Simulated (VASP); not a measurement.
A run of VASP 6.6.1:

Contents of POSCAR:

```
Lu4Tl3Te8
1.0
   -4.3643245117     -2.5197445054      8.1128819961
    4.3643245117     -2.5197445054      8.1128819961
    0.0000000000      5.0394880231      8.1128819961
Lu Tl Te
4 3 8
Direct
    0.6049659250      0.4685645189      0.3444243600
    0.1417648526      0.0173469734      0.4158996191
    0.0078100977      0.5803614726     -0.1004780476
    0.5579983412      0.0970106226     -0.1263312384
    0.1079485323     -0.1832076355      0.0237854099
    0.4954814186      0.4674358414      0.0200626482
    0.0364708928      0.5626691610      0.3951551922
    0.8401269162      0.8465196581      0.6347109912
    0.2040689301      0.3342838118      0.1579349648
    0.3729308072      0.2421660122      0.6078964405
    0.7325973423      0.8058961997      0.1466043069
    0.3458959923      0.7995515338      0.2221922356
    0.8389231053      0.2855499559      0.5965059950
    0.8908860701      0.2452420553      0.1010524480
    0.3610336908      0.6759277819      0.6726036370
```

The input INCAR.step1:

```
SYSTEM = Lu4Tl3Te8
PREC = Accurate
ENCUT = 580
ISMEAR = -1
SIGMA = 0.05
LREAL = .False.
LASPH = .True.
NELM = 120
NBANDS = 106
GGA = PE
ALGO = Normal
EDIFF = 1E-5
LWAVE = .True.
LCHARG = .False.
GGA_COMPAT = .False.
```

INCAR.step2

```
SYSTEM = Lu4Tl3Te8
PREC = Accurate
ENCUT = 580
EDIFF = 1E-6
ISMEAR = -1
SIGMA = 0.05
LREAL = .False.
LASPH = .True.
NELM = 120
ALGO = Normal
ISIF = 2
LWAVE = .False.
LCHARG = .False.
METAGGA = R2SCAN
LMIXTAU = .True.
NBANDS = 106
ISTART = 1
GGA_COMPAT = .False.
```

File KPOINTS:

```
Automatic mesh
0
Gamma
  1 1 1
  0 0 0
```

Potentials or basis: VASP PAW PBE potentials, release 64 (Lu, Tl_d, Te).

Command:

```sh
$ cat potpaw_PBE.64/Lu/POTCAR potpaw_PBE.64/Tl_d/POTCAR potpaw_PBE.64/Te/POTCAR > POTCAR
$ cp INCAR.step1 INCAR
$ mpirun -np 1 vasp_gam > vasp.out
$ cp INCAR.step2 INCAR
$ mpirun -np 1 vasp_gam > vasp.out
```

Hardware: 1 thread of Intel(R) Xeon(R) Processor (Emerald Rapids), on a shared host.

**Question.** Estimate the wall time of this run.

**Answer.** Run time: 22 min on 1 thread of Intel(R) Xeon(R) Processor (Emerald Rapids) (shared host), peak memory 1.1 GiB. Counts: k points 1.
